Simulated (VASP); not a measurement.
# TaN (Fm-3m) in VASP: single point with PBE+D3(BJ)

Aim: the single point of TaN with PBE+D3(BJ).

Everything below comes from runs of VASP 6.6.1. Logs are shortened: lines on timing, memory, paths and dates and some standing lists are left out, and cuts for length are marked.

## (1) The cell of the first run

Symmetry: Fm-3m, No. 225, cubic system. Conventional cell: a = 4.384 Å, b = 4.384 Å, c = 4.384 Å, α = 90.00°, β = 90.00°, γ = 90.00°. Ta (site symmetry m-3m) has 6 N at 2.19 Å within 2.9 Å. N (site symmetry m-3m) has 6 Ta at 2.19 Å within 2.9 Å.

## (2) Single point, PBE+D3(BJ)

INCAR reads:

```
ALGO = Normal
EDIFF = 1E-6
ENCUT = 600
GGA = PE
GGA_COMPAT = False
ISIF = 2
ISMEAR = 0
IVDW = 12
LASPH = True
LCHARG = False
LREAL = False
LWAVE = False
NBANDS = 15
NELM = 120
PREC = Accurate
SIGMA = 0.1
```

KPOINTS reads:

```
k-points
0
Gamma
  16 16 16
```

POSCAR reads:

```
TaN
1.0
    0.0000000000      2.1921251054      2.1921251054
    2.1921251054      0.0000000000      2.1921251054
    2.1921251054      2.1921251054      0.0000000000
Ta N
1 1
Direct
    0.0000000000      0.0000000000      0.0000000000
    0.5000000000      0.5000000000      0.5000000000
```

Potentials or basis: VASP PAW PBE potentials, release 64 (Ta_pv, N).

Run with:

```sh
> cat potpaw_PBE.64/Ta_pv/POTCAR potpaw_PBE.64/N/POTCAR > POTCAR
> mpirun -np 1 vasp_std > vasp.out
```

OUTCAR:

```text
EDIFF = 1E-6
   ENCUT = 600
   GGA = PE
   ISIF = 2
   ISMEAR = 0
   IVDW = 12
   LASPH = True
   LREAL = False
   NELM = 120
   PREC = Accurate
 IVDW          = 12

 ion  position               nearest neighbor table
   1  0.000  0.000  0.000-   2 2.19   2 2.19   2 2.19   2 2.19   2 2.19   2 2.19
   2  0.500  0.500  0.500-   1 2.19   1 2.19   1 2.19   1 2.19   1 2.19   1 2.19

  LATTYP: Found a face centered cubic cell.
 ALAT       =     4.3842502108

  Lattice vectors:

 A1 = (   0.0000000000,   2.1921251054,   2.1921251054)
 A2 = (   2.1921251054,   0.0000000000,   2.1921251054)
 A3 = (   2.1921251054,   2.1921251054,   0.0000000000)

Analysis of symmetry for initial positions (statically):
=====================================================================
 Subroutine PRICEL returns:
 Original cell was already a primitive cell.

 Routine SETGRP: Setting up the symmetry group for a
 face centered cubic supercell.

 Subroutine GETGRP returns: Found 48 space group operations
 (whereof 48 operations were pure point group operations)
 out of a pool of 48 trial point group operations.

The static configuration has the point symmetry O_h .

Analysis of symmetry for dynamics (positions and initial velocities):
=====================================================================
 Subroutine PRICEL returns:
 Original cell was already a primitive cell.

 Routine SETGRP: Setting up the symmetry group for a
 face centered cubic supercell.

 Subroutine GETGRP returns: Found 48 space group operations
 (whereof 48 operations were pure point group operations)
 out of a pool of 48 trial point group operations.

The dynamic configuration has the point symmetry O_h .

 Subroutine INISYM returns: Found 48 space group operations
 (whereof 48 operations are pure point group operations),
 and found     1 'primitive' translations

----------------------------------------------------------------------------------------

                                     Primitive cell

  volume of cell :      21.0681

  direct lattice vectors                    reciprocal lattice vectors
     0.000000000  2.192125105  2.192125105    -0.228089172  0.228089172  0.228089172
     2.192125105  0.000000000  2.192125105     0.228089172 -0.228089172  0.228089172
     2.192125105  2.192125105  0.000000000     0.228089172  0.228089172 -0.228089172

  length of vectors
     3.100133054  3.100133054  3.100133054     0.395062034  0.395062034  0.395062034

  position of ions in fractional coordinates (direct lattice)
     0.000000000  0.000000000  0.000000000
     0.500000000  0.500000000  0.500000000

  ion indices of the primitive-cell ions
   primitive index   ion index
                 1           1
                 2           2

----------------------------------------------------------------------------------------

 KPOINTS: k-points

Automatic generation of k-mesh.
 Grid dimensions read from file:
 generate k-points for:   16   16   16

 Generating k-lattice:

  Cartesian coordinates                     Fractional coordinates (reciprocal lattice)
    -0.014255573  0.014255573  0.014255573     0.062500000  0.000000000  0.000000000
     0.014255573 -0.014255573  0.014255573     0.000000000  0.062500000  0.000000000
     0.014255573  0.014255573 -0.014255573     0.000000000  0.000000000  0.062500000

  Length of vectors
     0.024691377  0.024691377  0.024691377

  Shift w.r.t. Gamma in fractional coordinates (k-lattice)
     0.000000000  0.000000000  0.000000000

 Subroutine IBZKPT returns following result:
 ===========================================

 Found    145 irreducible k-points:

 Following reciprocal coordinates:
            Coordinates               Weight
  0.000000  0.000000  0.000000      1.000000
  0.062500  0.000000  0.000000      8.000000
  0.125000  0.000000  0.000000      8.000000
  0.187500  0.000000  0.000000      8.000000
  0.250000  0.000000  0.000000      8.000000
  0.312500  0.000000  0.000000      8.000000
[... 16 lines left out ...]
 -0.125000  0.062500  0.000000     24.000000
 -0.062500  0.062500  0.000000     12.000000
 [... further k-points ...]
   k-points           NKPTS =    145   k-points in BZ     NKDIM =    145   number of bands    NBANDS=     15
   number of dos      NEDOS =    301   number of ions     NIONS =      2
   total plane-waves  NPLWV =  21952
   dimension x,y,z NGX =    28 NGY =   28 NGZ =   28
   dimension x,y,z NGXF=    56 NGYF=   56 NGZF=   56
   ions per type =               1   1
   NGX,Y,Z   is equivalent  to a cutoff of  15.02, 15.02, 15.02 a.u.
   NGXF,Y,Z  is equivalent  to a cutoff of  30.03, 30.03, 30.03 a.u.
 SYSTEM =  unknown system
   PREC   = accura    normal or accurate (medium, high low for compatibility)
   ISTART =      0    job   : 0-new  1-cont  2-samecut
   ICHARG =      2    charge: 1-file 2-atom 10-const
   ISPIN  =      1    spin polarized calculation?
   LNONCOLLINEAR =      F non collinear calculations
   LSORBIT =      F    spin-orbit coupling
   LASPH  =      T    aspherical Exc in radial PAW
   ENCUT  =  600.0 eV  44.10 Ry    6.64 a.u.   6.19  6.19  6.19*2*pi/ulx,y,z
   NELM   =    120;   NELMIN=  2; NELMDL= -5     # of ELM steps
   EDIFF  = 0.1E-05   stopping-criterion for ELM
   LREAL  =      F    real-space projection
   EDIFFG = 0.1E-04   stopping-criterion for IOM
   NSW    =      0    number of steps for IOM
   IBRION =     -1    ionic relax: 0-MD 1-quasi-New 2-CG
   NFREE  =      0    steps in history (QN), initial steepest desc. (CG)
   ISIF   =      2    stress and relaxation
   ISYM   =      2    0-nonsym 1-usesym 2-fastsym
   POTIM  = 0.5000    time-step for ionic-motion
   TEBEG  =    0.0;   TEEND  =   0.0 temperature during run
   PSTRESS=    0.0 pullay stress
   NELECT =      16.0000    total number of electrons
   NUPDOWN=      -1.0000    fix difference up-down
   EMIN   =  10.00;   EMAX   =-10.00  energy-range for DOS
   EFERMI =   0.00;   METHOD = LEGACY
   ISMEAR =     0;   SIGMA  =   0.10  broadening in eV -4-tet -1-fermi 0-gaus
   EFERMI_NEDOS =   21; number of points for ismear=-14 and -15
   IALGO  =     38    algorithm
   IMIX   =      4    mixing-type and parameters
     AMIX     =   0.40;   BMIX     =  1.00
     AMIX_MAG =   1.60;   BMIX_MAG =  1.00
  volume/ion in A,a.u.               =      10.53        71.09
  Fermi-wavevector in a.u.,A,eV,Ry     =   1.493618  2.822528 30.353159  2.230894
  Thomas-Fermi vector in A             =   2.605995
   LORBIT       =      0    0 simple, 1 ext, 2 COOP (PROOUT), +10 PAW based schemes
   GGA     = PE    functional components
   LHFCALC =     F    Hartree Fock is set to
   AEXX    =    0.0000 exact exchange contribution
   IVDW    =    12    specifies the selected vdW correction
   LEPSILON=     F    determine dielectric tensor
   LRPA    =     F    only Hartree local field effects (RPA)
 non-spin polarized calculation
 Gauss-broadening in eV      SIGMA  =   0.10
  energy-cutoff  :      600.00
  volume of cell :       21.07
 maximum number of plane-waves:       725
 NGX is ok and might be reduce to    28

 number of electron      16.0000000 magnetization

 Free energy of the ion-electron system (eV)
  ---------------------------------------------------
  ext. energy  EPLUGINS =         0.00000000
  ---------------------------------------------------
  free energy    TOTEN  =       -21.81431348 eV

  energy without entropy =      -21.80866219  energy(sigma->0) =      -21.81148784

 E-fermi :   9.6457     XC(G=0): -13.4890

 val. band max:        9.6328618444   @ k =  -0.2500   0.3750   0.1250
 cond. band min:       9.6489468570   @ k =  -0.3125   0.3125   0.1250
 fundamental gap:      0.0160850126
 Fermi energy:         9.6457324307

 k-point     1 :       0.0000    0.0000    0.0000
  band No.  band energies     occupation
      1     -26.1064      2.00000
      2     -26.1064      2.00000
      3     -26.1064      2.00000
      4      -9.2898      2.00000
      5       5.7975      2.00000
      6       5.7975      2.00000
      7       5.7975      2.00000
      8       7.5208      2.00000
      9       7.5208      2.00000
     10       7.5208      2.00000
     11       9.7188      0.30129
     12       9.7188      0.30128
     13      11.2504      0.00000
     14      19.0614      0.00000
     15      22.0380      0.00000

 k-point     2 :       0.0625    0.0000    0.0000
  band No.  band energies     occupation
      1     -26.1428      2.00000
      2     -26.1096      2.00000
      3     -26.1096      2.00000
      4      -9.1930      2.00000
      5       5.2835      2.00000
      6       5.4533      2.00000
      7       5.4533      2.00000
      8       7.6804      2.00000
      9       7.6804      2.00000
     10       7.7498      2.00000
     11      10.1154      0.00000
     12      10.1154      0.00000
     13      11.5417      0.00000
     14      19.3602      0.00000
     15      22.0380      0.00000

 k-point     3 :       0.1250    0.0000    0.0000
  band No.  band energies     occupation
      1     -26.2451      2.00000
      2     -26.1190      2.00000
      3     -26.1190      2.00000
      4      -8.9132      2.00000
      5       4.2404      2.00000
      6       4.7408      2.00000
      7       4.7408      2.00000
      8       8.0523      2.00000
      9       8.0523      2.00000
     10       8.0900      2.00000
     11      11.0798      0.00000
     12      11.0798      0.00000
     13      12.2851      0.00000
     14      20.1874      0.00000
     15      22.0377      0.00000
[... 343 lines left out ...]
 k-point    23 :      -0.1250    0.0625    0.0000
  band No.  band energies     occupation
      1     -26.3045      2.00000
      2     -26.1512      2.00000
      3     -26.1145      2.00000
      4      -8.7126      2.00000
      5       3.5839      2.00000
      6       4.1832      2.00000
      7       4.6628      2.00000
      8       7.9965      2.00000
      9       8.2142      2.00000
     10       8.8187      2.00000
     11      10.7510      0.00000
     12      12.1889      0.00000
     13      12.9554      0.00000
     14      20.7688      0.00000
     15      22.0374      0.00000

 k-point    24 :      -0.0625    0.0625    0.0000
  band No.  band energies     occupation
      1     -26.1931      2.00000
      2     -26.1292      2.00000
      3     -26.1085      2.00000
      4      -9.0371      2.00000
      5       4.5820      2.00000
      6       4.9007      2.00000
      7       5.2473      2.00000
      8       7.6973      2.00000
      9       7.9159      2.00000
     10       8.2321      2.00000
     11      10.1445      0.00000
     12      11.0120      0.00000
     13      12.0588      0.00000
     14      19.8347      0.00000
     15      22.0378      0.00000

 [... further k-points ...]

------------------------ aborting loop because EDIFF is reached ----------------------------------------

 Edisp (eV)   -0.95390

 E8    (eV) :    -0.4412

  FORCE on cell =-STRESS in cart. coord.  units (eV):
  Direction    XX          YY          ZZ          XY          YZ          ZX
  --------------------------------------------------------------------------------------
  -------------------------------------------------------------------------------------
  Total       0.13010     0.13010     0.13010     0.00000    -0.00000    -0.00000
  in kB       9.89375     9.89375     9.89375     0.00000    -0.00000    -0.00000
  external pressure =        9.89 kB  Pullay stress =        0.00 kB

 VOLUME and BASIS-vectors are now :
 -----------------------------------------------------------------------------
  energy-cutoff  :      600.00
  volume of cell :       21.07
      direct lattice vectors                 reciprocal lattice vectors
     0.000000000  2.192125105  2.192125105    -0.228089172  0.228089172  0.228089172
     2.192125105  0.000000000  2.192125105     0.228089172 -0.228089172  0.228089172
     2.192125105  2.192125105  0.000000000     0.228089172  0.228089172 -0.228089172

 POSITION                                       TOTAL-FORCE (eV/Angst)
 -----------------------------------------------------------------------------------
      0.00000      0.00000      0.00000         0.000000      0.000000      0.000000
      2.19213      2.19213      2.19213        -0.000000     -0.000000     -0.000000
 -----------------------------------------------------------------------------------
    total drift:                                0.000000      0.000000      0.000000

  FREE ENERGIE OF THE ION-ELECTRON SYSTEM (eV)
  ---------------------------------------------------
  free  energy   TOTEN  =       -22.7682151287 eV

  energy  without entropy=      -22.7625638479  energy(sigma->0) =      -22.76538949
```

Run time: 74 s. Hardware: 1 thread of Intel Xeon (Emerald Rapids), shared host; peak memory 0.21 GiB.

Results:

```yaml
Free_energy: -22.7682 eV
Pressure: 1.0 GPa
Band_gap_on_the_k_mesh: zero (bands 8 and 9 overlap by 4.06 eV)
Dispersion_energy_per_atom: -0.477 eV
```

Caveat: spin-orbit coupling is left out, which moves the levels of the heavy elements.
